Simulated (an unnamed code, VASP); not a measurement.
## One calculation of SiO2, two programs

The input INCAR:

```
SYSTEM = SiO2
ALGO     = Normal         ! electronic algorithm
EDIFF    = 1E-7           ! SCF threshold, eV
EDIFFG   = -0.05          ! ionic threshold
ENCUT    = 600            ! plane-wave cutoff, eV
GGA      = PE             ! functional
IBRION   = 2              ! ionic algorithm
ISIF     = 3              ! what is computed and relaxed
ISMEAR   = 0              ! smearing method
LASPH    = .True.         ! aspherical terms in the spheres
LCHARG   = .False.        ! write CHGCAR
LREAL    = .False.        ! projectors in reciprocal space
LWAVE    = .False.        ! write WAVECAR
NELM     = 100            ! most SCF steps
NSW      = 100            ! ionic steps
PREC     = Accurate       ! precision mode
SIGMA    = 0.1            ! smearing width, eV
```

Contents of KPOINTS:

```
k-points
0
Gamma
  6 6 6
  0 0 0
```

The input POSCAR:

```
SiO2
1.0
    0.0000000000      3.5600000000      3.5600000000
    3.5600000000      0.0000000000      3.5600000000
    3.5600000000      3.5600000000      0.0000000000
Si O
2 4
Direct
    0.5000000000      0.5000000000      0.5000000000
    0.7500000000      0.7500000000      0.7500000000
    0.6250000000      0.6250000000      0.6250000000
    0.1250000000      0.6250000000      0.6250000000
    0.6250000000      0.6250000000      0.1250000000
    0.6250000000      0.1250000000      0.6250000000
```

Input for the unnamed code:

```yaml
crystal:
  lattice:
    - [0.0, 3.56, 3.56]
    - [3.56, 0.0, 3.56]
    - [3.56, 3.56, 0.0]
  atoms:
    - { symbol: Si, position: [0.5, 0.5, 0.5] }
    - { symbol: Si, position: [0.75, 0.75, 0.75] }
    - { symbol: O, position: [0.625, 0.625, 0.625] }
    - { symbol: O, position: [0.125, 0.625, 0.625] }
    - { symbol: O, position: [0.625, 0.625, 0.125] }
    - { symbol: O, position: [0.625, 0.125, 0.625] }
basis:
  ecutwfc: 420
kpoints:
  mp_grid: { grid: [6, 6, 6] }
hamiltonian:
  xc: pbe
scf:
  occupations: { method: gaussian, width: 0.1 }
output:
  forces: true
  stress: true
  eigenvalues: true
relax:
  adjacent_minimum: "off"
  f_tol: 0.05
  max_steps: 80
  cell: { stress_tol: 0.5 }
```

Alike in both runs: task relaxation of cell and atoms; functional PBE; k mesh 6 × 6 × 6; occupations gaussian, width 0.1 eV; no spin polarisation.

|  | VASP | unnamed code |
| --- | --- | --- |
| version | VASP 6.6.1 | unnamed code |
| potentials or method | VASP PAW PBE potentials, release 64 (Si, O), cutoff 600 eV | scalar-relativistic, plane waves, PAW |
| valence electrons in the cell | 32 | 32 |

|  | VASP | unnamed code | unnamed code less VASP |
| --- | --- | --- | --- |
| gap on the k mesh at the Fermi level, each at its own relaxed structure (eV) | 5.37 | 5.38 | +0.010 |
| relaxed volume (Å³/atom) | 17.32 | 17.29 | -0.032 |
| relaxed length of the cell vector where the two differ most in proportion (Å) | 5.277 | 5.274 | -0.0032 |

Noted on VASP's run: the volume moved by over 15 %.

Run times:

- unnamed code: 18 s of wall time on 1 thread of an Arm Neoverse V1, started by `dft run input.yaml --threads 1 --pin off --max-ram 2560MiB --backend cpu --events-out ev --progress --plain --runs-dir out`.

Each run was timed once on a shared host, so it is rough. The unnamed code's time covers its whole relaxation, of 7 steps. The unnamed code was a development build. These times show the scale of the cost.
